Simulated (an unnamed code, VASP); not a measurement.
# One calculation of As, two programs

File INCAR:

```
PREC = Accurate
ENCUT = 400
EDIFF = 1E-6
ISMEAR = 0
SIGMA = 0.05
LREAL = False
LASPH = True
NELM = 120
ALGO = Normal
ISIF = 2
LWAVE = False
LCHARG = False
LDIPOL = True
IDIPOL = 3
DIPOL = 0.5 0.5 0.371
GGA = PE
IVDW = 12
NBANDS = 38
GGA_COMPAT = False
NELMDL = -8
```

KPOINTS

```
Automatic mesh
0
Gamma
  9 9 1
```

The input POSCAR:

```
As
1.0
    3.5716243461      0.0000000000      0.0000000000
   -1.7858121731      3.0931174165      0.0000000000
    0.0000000000      0.0000000000     20.2951239530
As
4
Direct
    0.3333333333      0.6666666667      0.2217281358
    0.6666666667      0.3333333333      0.2905900940
    0.6666666667      0.8333333333      0.4517125393
    1.0000000000      0.5000000000      0.5205744975
```

Input for the unnamed code:

```yaml
crystal:
  lattice:
    - [3.5716242768, 0.0, 0.0]
    - [-1.7858121384, 3.0931173565, 0.0]
    - [0.0, 0.0, 20.295123926]
  atoms:
    - { symbol: As, position: [0.3333333333, 0.6666666667, 0.2217281361] }
    - { symbol: As, position: [0.6666666667, 0.3333333333, 0.2905900937] }
    - { symbol: As, position: [0.6666666667, 0.8333333333, 0.4517125392] }
    - { symbol: As, position: [1.0, 0.5, 0.5205744968] }
basis:
  ecutwfc: 420
kpoints:
  mp_grid: { grid: [9, 9, 1] }
hamiltonian:
  xc: pbe
  dispersion: d3bj
scf:
  occupations: { method: gaussian, width: 0.05 }
output:
  forces: true
  eigenvalues: true
efield:
  axis: 3
  dipole_correction: true
  ramp_width: 0.04
```

Alike in both runs: task single point; functional PBE; dispersion D3(BJ); k mesh 9 × 9 × 1; occupations gaussian, width 0.05 eV; no spin polarisation.

|  | VASP | unnamed code |
| --- | --- | --- |
| version | VASP 6.6.1 | unnamed code |
| potentials or method | VASP PAW PBE potentials, release 64 (As_d) | scalar-relativistic, plane waves, PAW |
| plane-wave cutoff (eV) | 400 | 420 |
| valence electrons in the cell | 60 | 60 |

```tsv
	VASP	unnamed code	unnamed code less VASP
gap on the k mesh at the Fermi level (eV)	0.94	0.95	+0.010
least direct gap on the mesh (eV)	1.55	1.56	+0.011
rms of the force components (eV/Å)	0.016	0.014	-0.0024
```

Atom by atom the forces differ by 0.014 eV/Å (rms over components).

How long it took:

|  | unnamed code | VASP |
| --- | --- | --- |
| wall time | 3.1 s | not given |
| run on | 4 threads | 1 core |
| processor | Intel Xeon 6975P-C (Granite Rapids) | Intel Xeon Platinum 8259CL (Skylake/Cascade Lake) |
| launch command | `dft run input.yaml --threads 4 --pin off --max-ram 12288MiB --backend cpu --events-out ev --progress --plain --runs-dir out` | `mpirun -np 1 vasp_std > vasp.out` |

Each time is that of a single run on a shared host, so it is rough. A time includes anything else that the run computed. The unnamed code was a development build.
